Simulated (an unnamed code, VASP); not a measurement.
**One calculation of Rh, two programs**

```xyz
3
Lattice="3.6884 0.0000 0.0000 0.0000 3.6884 0.0000 0.0000 0.0000 3.6884" Properties=species:S:1:pos:R:3 pbc="T T T"
Rh    1.8442    0.0000    0.0000
Rh    0.0000    1.8442    0.0000
Rh    0.0000    0.0000    1.8442
```

Alike in both runs: functional PBE; k mesh 12 × 12 × 12; occupations gaussian, width 0.1 eV; collinear spin.

The unnamed code relaxed the structure, and its values are those at the end. VASP's run is a single point on that final structure, the one shown.

|  | VASP | unnamed code |
| --- | --- | --- |
| version | VASP 6.6.1 | unnamed code |
| potentials or method | VASP PAW PBE potentials, release 64 (Rh_pv) | scalar-relativistic, plane waves, PAW |
| plane-wave cutoff (eV) | 520 | 420 |
| valence electrons in the cell | 45 | 51 |

|  | VASP | unnamed code | unnamed code less VASP |
| --- | --- | --- | --- |
| gap on the k mesh at the Fermi level (eV) | none | none | - |
| pressure (GPa) | 0.0 | 0.0 | -0.03 |
| net moment per atom (μB) | 0.14 | 0.13 | -0.008 |
| size of the moment on the site where the two differ most (μB) | 0.14 | 0.13 | -0.011 |

Site moments also hang on the region over which each program counts them. A gap of «none» marks a metal or a gap that the smearing closes. VASP's potentials hold 45 valence electrons a cell and the unnamed code's 51, so a difference there can come from the potentials and not from the codes.

Cost of the runs:

- unnamed code: 69 s of wall time on 1 thread of an Intel Xeon at 2.7 GHz, started by `dft run input.yaml --threads 1 --pin off --max-ram 2560MiB --backend cpu --events-out ev --progress --plain --runs-dir out`.

Each run was timed once on a shared host, so it is rough. The unnamed code's time covers its whole relaxation, of 4 steps. The unnamed code was a development build.
